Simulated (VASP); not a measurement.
# Ta (Fm-3m) in VASP: a series of runs

The runs below take Ta through single point, with PBE.

Everything below comes from runs of VASP 6.6.1. Logs are shortened: lines on timing, memory, paths and dates and some standing lists are left out, and cuts for length are marked.

**1. The cell of the first run**

It takes space group Fm-3m (No. 225, cubic). The conventional cell has a = 4.509 Å, b = 4.509 Å, c = 4.509 Å, α = 90.00°, β = 90.00°, γ = 90.00°. Within 4.2 Å of Ta (site symmetry m-3m) lie 12 Ta at 3.19 Å.

This isn't the form of Ta at room conditions, which is bcc.

**2. Single point, PBE (Nb replaced by Ta, lengths x 1.022, strained)**

INCAR reads:

```
SYSTEM = Ta
PREC = Accurate
ENCUT = 500
EDIFF = 1E-6
ISMEAR = 0
SIGMA = 0.1
LREAL = .False.
LASPH = .True.
NELM = 120
ALGO = Normal
ISIF = 2
LWAVE = .False.
LCHARG = .False.
GGA = PE
NBANDS = 12
GGA_COMPAT = .False.
```

KPOINTS reads:

```
Automatic mesh
0
Gamma
  8 8 8
  0 0 0
```

POSCAR reads:

```
Ta
1.0
    0.0000000000      2.2546707827      2.2546707827
    2.2546707827      0.0000000000      2.2546707827
    2.2546707827      2.2546707827      0.0000000000
Ta
1
Direct
    0.0000000000      0.0000000000      0.0000000000
```

Potentials or basis: VASP PAW PBE potentials, release 64 (Ta_pv).

The run is started by

```
cat potpaw_PBE.64/Ta_pv/POTCAR > POTCAR
mpirun -np 1 vasp_std > vasp.out
```

OUTCAR:

```text
SYSTEM = Ta
   PREC = Accurate
   ENCUT = 500
   EDIFF = 1E-6
   ISMEAR = 0
   LREAL = .False.
   LASPH = .True.
   NELM = 120
   ISIF = 2
   GGA = PE

 ion  position               nearest neighbor table
   1  0.000  0.000  0.000-

  LATTYP: Found a face centered cubic cell.
 ALAT       =     4.5093415654

  Lattice vectors:

 A1 = (   0.0000000000,   2.2546707827,   2.2546707827)
 A2 = (   2.2546707827,   0.0000000000,   2.2546707827)
 A3 = (   2.2546707827,   2.2546707827,   0.0000000000)

Analysis of symmetry for initial positions (statically):
=====================================================================
 Subroutine PRICEL returns:
 Original cell was already a primitive cell.

 Routine SETGRP: Setting up the symmetry group for a
 face centered cubic supercell.

 Subroutine GETGRP returns: Found 48 space group operations
 (whereof 48 operations were pure point group operations)
 out of a pool of 48 trial point group operations.

The static configuration has the point symmetry O_h .

Analysis of symmetry for dynamics (positions and initial velocities):
=====================================================================
 Subroutine PRICEL returns:
 Original cell was already a primitive cell.

 Routine SETGRP: Setting up the symmetry group for a
 face centered cubic supercell.

 Subroutine GETGRP returns: Found 48 space group operations
 (whereof 48 operations were pure point group operations)
 out of a pool of 48 trial point group operations.

The dynamic configuration has the point symmetry O_h .

 Subroutine INISYM returns: Found 48 space group operations
 (whereof 48 operations are pure point group operations),
 and found     1 'primitive' translations

----------------------------------------------------------------------------------------

                                     Primitive cell

  volume of cell :      22.9234

  direct lattice vectors                    reciprocal lattice vectors
     0.000000000  2.254670783  2.254670783    -0.221761866  0.221761866  0.221761866
     2.254670783  0.000000000  2.254670783     0.221761866 -0.221761866  0.221761866
     2.254670783  2.254670783  0.000000000     0.221761866  0.221761866 -0.221761866

  length of vectors
     3.188586000  3.188586000  3.188586000     0.384102819  0.384102819  0.384102819

  position of ions in fractional coordinates (direct lattice)
     0.000000000  0.000000000  0.000000000

  ion indices of the primitive-cell ions
   primitive index   ion index
                 1           1

----------------------------------------------------------------------------------------

 KPOINTS: Automatic mesh

Automatic generation of k-mesh.
 Grid dimensions read from file:
 generate k-points for:    8    8    8

 Generating k-lattice:

  Cartesian coordinates                     Fractional coordinates (reciprocal lattice)
    -0.027720233  0.027720233  0.027720233     0.125000000  0.000000000  0.000000000
     0.027720233 -0.027720233  0.027720233     0.000000000  0.125000000  0.000000000
     0.027720233  0.027720233 -0.027720233     0.000000000  0.000000000  0.125000000

  Length of vectors
     0.048012852  0.048012852  0.048012852

  Shift w.r.t. Gamma in fractional coordinates (k-lattice)
     0.000000000  0.000000000  0.000000000

 Subroutine IBZKPT returns following result:
 ===========================================

 Found     29 irreducible k-points:

 Following reciprocal coordinates:
            Coordinates               Weight
  0.000000  0.000000  0.000000      1.000000
  0.125000  0.000000  0.000000      8.000000
  0.250000  0.000000  0.000000      8.000000
  0.375000  0.000000  0.000000      8.000000
  0.500000  0.000000  0.000000      4.000000
  0.125000  0.125000  0.000000      6.000000
[... 16 lines left out ...]
  0.500000  0.250000  0.125000     48.000000
 -0.375000  0.250000  0.125000     24.000000
 [... further k-points ...]
   k-points           NKPTS =     29   k-points in BZ     NKDIM =     29   number of bands    NBANDS=     12
   number of dos      NEDOS =    301   number of ions     NIONS =      1
   total plane-waves  NPLWV =  13824
   dimension x,y,z NGX =    24 NGY =   24 NGZ =   24
   dimension x,y,z NGXF=    48 NGYF=   48 NGZF=   48
   ions per type =               1
   NGX,Y,Z   is equivalent  to a cutoff of  12.51, 12.51, 12.51 a.u.
   NGXF,Y,Z  is equivalent  to a cutoff of  25.03, 25.03, 25.03 a.u.
 SYSTEM =  Ta
   PREC   = accura    normal or accurate (medium, high low for compatibility)
   ISTART =      0    job   : 0-new  1-cont  2-samecut
   ICHARG =      2    charge: 1-file 2-atom 10-const
   ISPIN  =      1    spin polarized calculation?
   LNONCOLLINEAR =      F non collinear calculations
   LSORBIT =      F    spin-orbit coupling
   LASPH  =      T    aspherical Exc in radial PAW
   ENCUT  =  500.0 eV  36.75 Ry    6.06 a.u.   5.81  5.81  5.81*2*pi/ulx,y,z
   NELM   =    120;   NELMIN=  2; NELMDL= -5     # of ELM steps
   EDIFF  = 0.1E-05   stopping-criterion for ELM
   LREAL  =      F    real-space projection
   EDIFFG = 0.1E-04   stopping-criterion for IOM
   NSW    =      0    number of steps for IOM
   IBRION =     -1    ionic relax: 0-MD 1-quasi-New 2-CG
   NFREE  =      0    steps in history (QN), initial steepest desc. (CG)
   ISIF   =      2    stress and relaxation
   ISYM   =      2    0-nonsym 1-usesym 2-fastsym
   POTIM  = 0.5000    time-step for ionic-motion
   TEBEG  =    0.0;   TEEND  =   0.0 temperature during run
   PSTRESS=    0.0 pullay stress
   NELECT =      11.0000    total number of electrons
   NUPDOWN=      -1.0000    fix difference up-down
   EMIN   =  10.00;   EMAX   =-10.00  energy-range for DOS
   EFERMI =   0.00;   METHOD = LEGACY
   ISMEAR =     0;   SIGMA  =   0.10  broadening in eV -4-tet -1-fermi 0-gaus
   EFERMI_NEDOS =   21; number of points for ismear=-14 and -15
   IALGO  =     38    algorithm
   IMIX   =      4    mixing-type and parameters
     AMIX     =   0.40;   BMIX     =  1.00
     AMIX_MAG =   1.60;   BMIX_MAG =  1.00
  volume/ion in A,a.u.               =      22.92       154.69
  Fermi-wavevector in a.u.,A,eV,Ry     =   1.281679  2.422022 22.350304  1.642701
  Thomas-Fermi vector in A             =   2.414035
   LORBIT       =      0    0 simple, 1 ext, 2 COOP (PROOUT), +10 PAW based schemes
   GGA     = PE    functional components
   LHFCALC =     F    Hartree Fock is set to
   AEXX    =    0.0000 exact exchange contribution
   IVDW    =     0    specifies the selected vdW correction
   LEPSILON=     F    determine dielectric tensor
   LRPA    =     F    only Hartree local field effects (RPA)
 non-spin polarized calculation
 Gauss-broadening in eV      SIGMA  =   0.10
  energy-cutoff  :      500.00
  volume of cell :       22.92
 maximum number of plane-waves:       604
   NGX = 11   NGY = 11   NGZ = 11

 number of electron      10.9999998 magnetization

 Free energy of the ion-electron system (eV)
  ---------------------------------------------------
  ext. energy  EPLUGINS =         0.00000000
  ---------------------------------------------------
  free energy    TOTEN  =       -11.19620885 eV

  energy without entropy =      -11.18759232  energy(sigma->0) =      -11.19190059

 E-fermi :   4.0382     XC(G=0): -11.4404

 val. band max:        4.0271795125   @ k =   0.3750   0.2500   0.0000
 cond. band min:       4.0786859557   @ k =   0.1250   0.0000   0.0000
 fundamental gap:      0.0515064432
 Fermi energy:         4.0381963899

 k-point     1 :       0.0000    0.0000    0.0000
  band No.  band energies     occupation
      1     -30.3537      2.00000
      2     -30.3537      2.00000
      3     -30.3537      2.00000
      4      -3.2591      2.00000
      5       4.4434      0.00000
      6       4.4434      0.00000
      7       4.4434      0.00000
      8       6.7019      0.00000
      9       6.7020      0.00000
     10      15.8732      0.00000
     11      17.4632      0.00000
     12      19.8112      0.00000

 k-point     2 :       0.1250    0.0000    0.0000
  band No.  band energies     occupation
      1     -30.4295      2.00000
      2     -30.3640      2.00000
      3     -30.3640      2.00000
      4      -2.7712      2.00000
      5       4.0787      0.56691
      6       4.6460      0.00000
      7       4.6460      0.00000
      8       6.5529      0.00000
      9       6.5529      0.00000
     10      16.7789      0.00000
     11      17.4592      0.00000
     12      17.8907      0.00000

 k-point     3 :       0.2500    0.0000    0.0000
  band No.  band energies     occupation
      1     -30.6088      2.00000
      2     -30.3888      2.00000
      3     -30.3888      2.00000
      4      -1.5103      2.00000
      5       3.4952      2.00000
      6       4.7672      0.00000
      7       4.7672      0.00000
      8       6.7787      0.00000
      9       6.7787      0.00000
     10      15.3385      0.00000
     11      17.4627      0.00000
     12      18.0298      0.00000
[... 286 lines left out ...]
 k-point    23 :       0.5000    0.2500    0.1250
  band No.  band energies     occupation
      1     -30.7460      2.00000
      2     -30.5374      2.00000
      3     -30.4499      2.00000
      4       0.8742      2.00000
      5       2.8197      2.00000
      6       3.4736      2.00000
      7       5.5501      0.00000
      8       7.3429      0.00000
      9       9.2667      0.00000
     10      12.8846      0.00000
     11      16.8933      0.00000
     12      17.4652      0.00000

 k-point    24 :      -0.3750    0.2500    0.1250
  band No.  band energies     occupation
      1     -30.7861      2.00000
      2     -30.5549      2.00000
      3     -30.4658      2.00000
      4       1.3503      2.00000
      5       2.7459      2.00000
      6       3.7304      1.99999
      7       5.3328      0.00000
      8       8.0547      0.00000
      9      10.1966      0.00000
     10      10.7623      0.00000
     11      17.0767      0.00000
     12      17.2426      0.00000

 [... further k-points ...]

------------------------ aborting loop because EDIFF is reached ----------------------------------------

  FORCE on cell =-STRESS in cart. coord.  units (eV):
  Direction    XX          YY          ZZ          XY          YZ          ZX
  --------------------------------------------------------------------------------------
  -------------------------------------------------------------------------------------
  Total       -3.6657918     -3.6657918     -3.6657918      0.0000000      0.0000000     -0.0000000
  in kB     -256.2117042   -256.2117042   -256.2117042      0.0000000      0.0000000     -0.0000000
  external PRESSURE =    -256.2117042 kB  Pullay stress =       0.0000000 kB

 VOLUME and BASIS-vectors are now :
 -----------------------------------------------------------------------------
  energy-cutoff  :      500.00
  volume of cell :       22.92
      direct lattice vectors                 reciprocal lattice vectors
     0.000000000  2.254670783  2.254670783    -0.221761866  0.221761866  0.221761866
     2.254670783  0.000000000  2.254670783     0.221761866 -0.221761866  0.221761866
     2.254670783  2.254670783  0.000000000     0.221761866  0.221761866 -0.221761866

 POSITION                                       TOTAL-FORCE (eV/Angst)
 -----------------------------------------------------------------------------------
      0.00000      0.00000      0.00000        -0.000000     -0.000000      0.000000
 -----------------------------------------------------------------------------------
    total drift:                                0.000000      0.000000     -0.000000

  FREE ENERGIE OF THE ION-ELECTRON SYSTEM (eV)
  ---------------------------------------------------
  free  energy   TOTEN  =       -11.1962088521 eV

  energy  without entropy=      -11.1875923196  energy(sigma->0) =      -11.19190059
```

Wall time 7.1 s (1 thread of AMD EPYC 7R13 (Zen 3), shared host); peak memory 0.11 GiB.

What came out:

```yaml
Free_energy: -11.1962 eV
Pressure: -25.6 GPa
Band_gap_on_the_k_mesh: zero (an odd number of electrons rules out a gap without spin polarisation)
```

Levels at points of the mesh, in eV from the Fermi level:
| k point | band 1 | band 2 | band 3 | band 4 | band 5 | band 6 | band 7 | band 8 | band 9 | band 10 |
| --- | --- | --- | --- | --- | --- | --- | --- | --- | --- | --- |
| (0.00, 0.00, 0.00) | -34.39 | -34.39 | -34.39 | -7.30 | 0.41 | 0.41 | 0.41 | 2.66 | 2.66 | 11.84 |
| (0.50, 0.00, 0.00) | -34.89 | -34.46 | -34.46 | -3.91 | 0.18 | 0.26 | 0.26 | 4.40 | 4.40 | 7.42 |
| (0.50, 0.50, 0.00) | -34.86 | -34.58 | -34.58 | -3.45 | -2.54 | 1.96 | 4.38 | 4.89 | 4.89 | 8.97 |

Caveat: the cell differs from its parent crystal (Nb replaced by Ta, lengths x 1.022, strained); the cell stands under tension; spin-orbit coupling is left out, which moves the levels of the heavy elements.

**3. Single point, PBE (Nb replaced by Ta, lengths x 1.022, strained)**

INCAR reads:

```
SYSTEM = Ta
  PREC = Accurate
  ENCUT = 500
  EDIFF = 1E-6
  ISMEAR = 0
  SIGMA = 0.1
  LREAL = .False.
  LASPH = .True.
  NELM = 120
  ALGO = Normal
  ISIF = 2
  LWAVE = .False.
  LCHARG = .True.
  GGA = PE
  LELF = .True.
  LVHAR = .True.
  NBANDS = 12
  GGA_COMPAT = .False.
```

KPOINTS reads:

```
regular mesh
0
Gamma
  16 16 16
  0 0 0
```

POSCAR is that of step 2.

Potentials or basis: VASP PAW PBE potentials, release 64 (Ta_pv).

The run is started by

```
cat potpaw_PBE.64/Ta_pv/POTCAR > POTCAR
mpirun -np 1 vasp_std > vasp.out
```

Run time: 27 s. Hardware: 1 thread of AMD EPYC 7R13 (Zen 3), shared host; peak memory 0.13 GiB.

Results (log left out):

```yaml
Free_energy: -11.1917 eV
Pressure: -25.9 GPa
Band_gap_on_the_k_mesh: zero (an odd number of electrons rules out a gap without spin polarisation)
```

Levels at points of the mesh, in eV from the Fermi level:
| k point | band 1 | band 2 | band 3 | band 4 | band 5 | band 6 | band 7 | band 8 | band 9 | band 10 |
| --- | --- | --- | --- | --- | --- | --- | --- | --- | --- | --- |
| (0.00, 0.00, 0.00) | -34.35 | -34.35 | -34.35 | -7.26 | 0.44 | 0.44 | 0.44 | 2.70 | 2.70 | 11.87 |
| (0.50, 0.00, 0.00) | -34.85 | -34.42 | -34.42 | -3.87 | 0.21 | 0.30 | 0.30 | 4.44 | 4.44 | 7.46 |
| (0.50, 0.50, 0.00) | -34.82 | -34.53 | -34.53 | -3.41 | -2.50 | 2.00 | 4.42 | 4.93 | 4.93 | 9.01 |

Caveat: the cell differs from its parent crystal (Nb replaced by Ta, lengths x 1.022, strained); the cell stands under tension; spin-orbit coupling is left out, which moves the levels of the heavy elements.

The gap in the log of VASP goes by the Fermi energy; the results here count the filled bands.